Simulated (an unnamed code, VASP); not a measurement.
**Two plane-wave programs on AgCl**

INCAR

```
  PREC = Accurate
  ENCUT = 500
  EDIFF = 1E-7
  ISMEAR = 0
  SIGMA = 0.02
  LREAL = False
  LASPH = True
  NELM = 120
  ALGO = Normal
  ISIF = 3
  LWAVE = False
  LCHARG = False
  GGA = CA
  IBRION = 2
  NSW = 100
  EDIFFG = -0.005
  GGA_COMPAT = False
  NELMIN = 4
```

Contents of KPOINTS:

```
regular mesh
0
Gamma
  10 10 10
```

File POSCAR:

```
AgCl
1.0
    0.0000000000      2.6773114500      2.6773114500
    2.6773114500      0.0000000000      2.6773114500
    2.6773114500      2.6773114500      0.0000000000
Ag Cl
1 1
Direct
    0.5000000000      0.5000000000      0.5000000000
    0.0000000000      0.0000000000      0.0000000000
```

Input for the unnamed code:

```yaml
crystal:
  lattice:
    - [0.0, 2.67731145, 2.67731145]
    - [2.67731145, 0.0, 2.67731145]
    - [2.67731145, 2.67731145, 0.0]
  atoms:
    - { symbol: Ag, position: [0.5, 0.5, 0.5] }
    - { symbol: Cl, position: [0.0, 0.0, 0.0] }
basis:
  ecutwfc: 420
kpoints:
  mp_grid: { grid: [10, 10, 10] }
hamiltonian:
  xc: lda
  pseudopotentials: { kind: paw }
scf:
  occupations: { method: gaussian, width: 0.02 }
output:
  forces: true
  stress: true
  eigenvalues: true
  write_density: true
  write_potential: true
  elf: true
  volumetric_format: npy
relax:
  adjacent_minimum: "off"
  f_tol: 0.005
  max_steps: 80
  cell: { stress_tol: 0.05 }
```

Alike in both runs: task relaxation of cell and atoms; functional LDA; k mesh 10 × 10 × 10; occupations gaussian, width 0.02 eV; no spin polarisation.

|  | VASP | unnamed code |
| --- | --- | --- |
| version | VASP 6.6.1 | unnamed code |
| potentials or method | VASP PAW LDA potentials, release 64 (Ag, Cl) | scalar-relativistic, plane waves, PAW |
| plane-wave cutoff (eV) | 500 | 420 |
| valence electrons in the cell | 18 | 26 |

The unnamed code gave:

| Quantity | Value |
| --- | --- |
| gap on the k mesh at the Fermi level, each at its own relaxed structure (eV) | 0.63 |
| relaxed volume (Å³/atom) | 19.19 |
| relaxed length of the cell vector where the two differ most in proportion (Å) | 3.786 |

Estimate VASP's values.

gap on the k mesh at the Fermi level, each at its own relaxed structure (eV): 0.65; relaxed volume (Å³/atom): 19.19; relaxed length of the cell vector where the two differ most in proportion (Å): 3.786.

LDA's correlation is that of Perdew and Zunger in VASP and of Perdew and Wang (1992) in the unnamed code. VASP's potentials hold 18 valence electrons a cell and the unnamed code's 26, so a difference there can come from the potentials and not from the codes.

Noted on VASP's run: the relaxation stopped at its first step, so nothing moved.

How long it took:

- unnamed code: 7.8 s of wall time on 1 thread of an Arm Neoverse N1, started by `dft run input.yaml --threads 1 --pin off --max-ram 2048MiB --backend cpu --events-out ev --progress --plain --runs-dir out`.

Each time is that of a single run on a shared host, so it is rough. The unnamed code's time covers its whole relaxation, of 2 steps. The unnamed code was a development build. These times show the scale of the cost.
